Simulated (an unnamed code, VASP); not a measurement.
# Two plane-wave programs on MgW

```
Mg W
1.0
    -2.84972    0.00000    0.00000
     0.00000    4.93585    0.00000
     1.42486   -0.82264   -4.91690
Mg W
2 2
Cartesian
  -1.4249 4.1132 -4.9169
  -1.4249 2.4679 0.0000
  0.0000 3.2906 -2.4585
  -1.4249 0.8226 -2.4585
```

Alike in both runs: task single point; functional PBE; k mesh 8 × 4 × 8; occupations gaussian, width 0.2 eV; no spin polarisation.

|  | VASP | unnamed code |
| --- | --- | --- |
| version | VASP 6.6.1 | unnamed code |
| potentials or method | VASP PAW PBE potentials, release 64 (Mg, W_sv) | scalar-relativistic, plane waves, PAW |
| plane-wave cutoff (eV) | 520 | 420 |
| valence electrons in the cell | 32 | 48 |

The unnamed code gave:

* gap on the k mesh at the Fermi level (eV): none
* pressure (GPa): -0.1
* traceless stress, the component that is largest in VASP (GPa): -0.14

Question: Estimate VASP's values.

Answer: gap on the k mesh at the Fermi level (eV): none; pressure (GPa): 0.0; traceless stress, the component that is largest in VASP (GPa): -0.30.

A gap of «none» marks a metal or a gap that the smearing closes. The functional is the same, so the differences come from potentials, cutoffs and numerics. VASP's potentials hold 32 valence electrons a cell and the unnamed code's 48, so a difference there can come from the potentials and not from the codes.

Spin-orbit coupling is off throughout.

Cost of the runs:

|  | VASP | unnamed code |
| --- | --- | --- |
| wall time | not given | 5.7 s |
| run on | 1 core | 1 thread |
| processor | Intel Xeon 8259CL | Intel Xeon Platinum 8488C (Sapphire Rapids) |
| launch command | `mpirun -np 1 vasp_std > vasp.out` | `dft run input.yaml --threads 1 --pin off --max-ram 2560MiB --backend cpu --events-out ev --progress --plain --runs-dir out` |

Each time is that of a single run on a shared host, so it is rough. A time includes anything else that the run computed. The unnamed code was a development build.
